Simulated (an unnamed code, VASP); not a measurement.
# Two plane-wave programs on Sb2S

File INCAR:

```
SYSTEM = Sb2S
ALGO     = Normal         ! electronic algorithm
EDIFF    = 1E-7           ! SCF threshold, eV
EDIFFG   = -0.04          ! ionic threshold
ENCUT    = 600            ! plane-wave cutoff, eV
GGA      = PE             ! functional
IBRION   = 2              ! ionic algorithm
ISIF     = 3              ! what is computed and relaxed
ISMEAR   = 0              ! smearing method
LASPH    = .True.         ! aspherical terms in the spheres
LCHARG   = .False.        ! write CHGCAR
LREAL    = .False.        ! projectors in reciprocal space
LWAVE    = .False.        ! write WAVECAR
NELM     = 100            ! most SCF steps
NSW      = 90             ! ionic steps
PREC     = Accurate       ! precision mode
SIGMA    = 0.1            ! smearing width, eV
```

The input KPOINTS:

```
k-points
0
Gamma
  6 6 2
  0 0 0
```

The input POSCAR:

```
Sb2S
1.0
    3.5259021900      0.0000000000      0.0000000000
    0.0000000000      3.5259021900      0.0000000000
    0.0000000000      0.0000000000      7.7086803700
Sb S
2 1
Direct
    0.5000000000      0.5000000000      0.3001792200
    0.5000000000      0.5000000000      0.6998207800
    0.5000000000      0.5000000000      0.0000000000
```

Input for the unnamed code:

```yaml
crystal:
  lattice:
    - [3.52590219, 0.0, 0.0]
    - [0.0, 3.52590219, 0.0]
    - [0.0, 0.0, 7.70868037]
  atoms:
    - { symbol: Sb, position: [0.5, 0.5, 0.30017922] }
    - { symbol: Sb, position: [0.5, 0.5, 0.69982078] }
    - { symbol: S, position: [0.5, 0.5, 0.0] }
basis:
  ecutwfc: 420
kpoints:
  mp_grid: { grid: [6, 6, 2] }
hamiltonian:
  xc: pbe
scf:
  occupations: { method: gaussian, width: 0.1 }
  lower_state_search: "off"
output:
  forces: true
  stress: true
  eigenvalues: true
relax:
  adjacent_minimum: "off"
  f_tol: 0.04
  max_steps: 70
  cell: { stress_tol: 0.4 }
```

Alike in both runs: task relaxation of cell and atoms; functional PBE; k mesh 6 × 6 × 2; occupations gaussian, width 0.1 eV; no spin polarisation.

|  | VASP | unnamed code |
| --- | --- | --- |
| version | VASP 6.6.1 | unnamed code |
| potentials or method | VASP PAW PBE potentials, release 64 (Sb, S), cutoff 600 eV | scalar-relativistic, plane waves, PAW |
| valence electrons in the cell | 16 | 36 |

```csv
,VASP,unnamed code,unnamed code less VASP
"gap on the k mesh at the Fermi level, each at its own relaxed structure (eV)",none,none,-
relaxed volume (Å³/atom),27.05,27.05,-0.006
relaxed length of the cell vector where the two differ most in proportion (Å),8.402,8.404,+0.0021
```

A gap of «none» marks a metal or a gap that the smearing closes. VASP's potentials hold 16 valence electrons a cell and the unnamed code's 36, so a difference there can come from the potentials and not from the codes.

The k mesh is coarse, so the values compare programs but aren't converged. Spin-orbit coupling is off throughout. Noted on VASP's run: the volume moved by over 15 %.

How long it took:

- unnamed code: 78 s of wall time on 1 thread of an Intel Xeon at 2.5 GHz (Skylake/Cascade Lake), started by `dft run input.yaml --threads 1 --pin off --max-ram 2560MiB --backend cpu --events-out ev --progress --plain --runs-dir out`.

Each time is that of a single run on a host shared with other jobs, which can slow it. The unnamed code's time covers its whole relaxation, of 9 steps. The unnamed code was a development build. These times show the scale of the cost.
